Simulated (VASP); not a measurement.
A run of VASP 6.6.1:

INCAR

```
ALGO     = Normal         # electronic algorithm
EDIFF    = 1E-6           # SCF threshold, eV
ENCUT    = 400            # plane-wave cutoff, eV
GGA      = PS             # functional
GGA_COMPAT= False        
ISIF     = 2              # what is computed and relaxed
ISMEAR   = -1             # smearing method
LASPH    = True           # aspherical terms in the spheres
LCHARG   = False          # write CHGCAR
LREAL    = False          # projectors in reciprocal space
LWAVE    = False          # write WAVECAR
NBANDS   = 48             # bands
NELM     = 120            # most SCF steps
PREC     = Accurate       # precision mode
SIGMA    = 0.05           # smearing width, eV
```

KPOINTS

```
k-points
0
Gamma
  2 2 2
```

Contents of POSCAR:

```
Si
1.0
    0.0000000000      5.4300000000      5.4300000000
    5.4300000000      0.0000000000      5.4300000000
    5.4300000000      5.4300000000      0.0000000000
Si
17
Direct
    0.0004736334      0.0004671734      0.0004636136
    0.1251266556      0.1249527070      0.1248941342
    0.0005177394      0.0005167716      0.4984478135
    0.1217862049      0.1220319306      0.6280594770
    0.0004978331      0.4985131180      0.0004922609
    0.1217495882      0.6280683510      0.1220793141
   -0.0073831662      0.5024594583      0.5024473994
    0.1218267871      0.6281171218      0.6280885852
    0.4987082389      0.0004302488      0.0004258847
    0.6280978383      0.1218822392      0.1219662354
    0.5021313216     -0.0063166999      0.5020802476
    0.6281319048      0.1219739579      0.6280250608
    0.5020104227      0.5019714296     -0.0059680326
    0.6281154972      0.6280369824      0.1220182213
    0.5022863353      0.5022432777      0.5022331488
    0.6242933734      0.6252650126      0.6255835540
    0.3741458923      0.3753232200      0.3756890819
```

Potentials or basis: VASP PAW PBE potentials, release 64 (Si).

Launch:

```bash
$ cat potpaw_PBE.64/Si/POTCAR > POTCAR
$ mpirun -np 1 vasp_std > vasp.out
```

Hardware: 1 thread of Intel Xeon 8481C, on a shared host.

Problem. Estimate the wall time of this run.

Solution. It took 110 s on 1 thread of Intel Xeon 8481C, on a shared host, peak memory 0.34 GiB. Counts: scf iterations 13, k points 8.
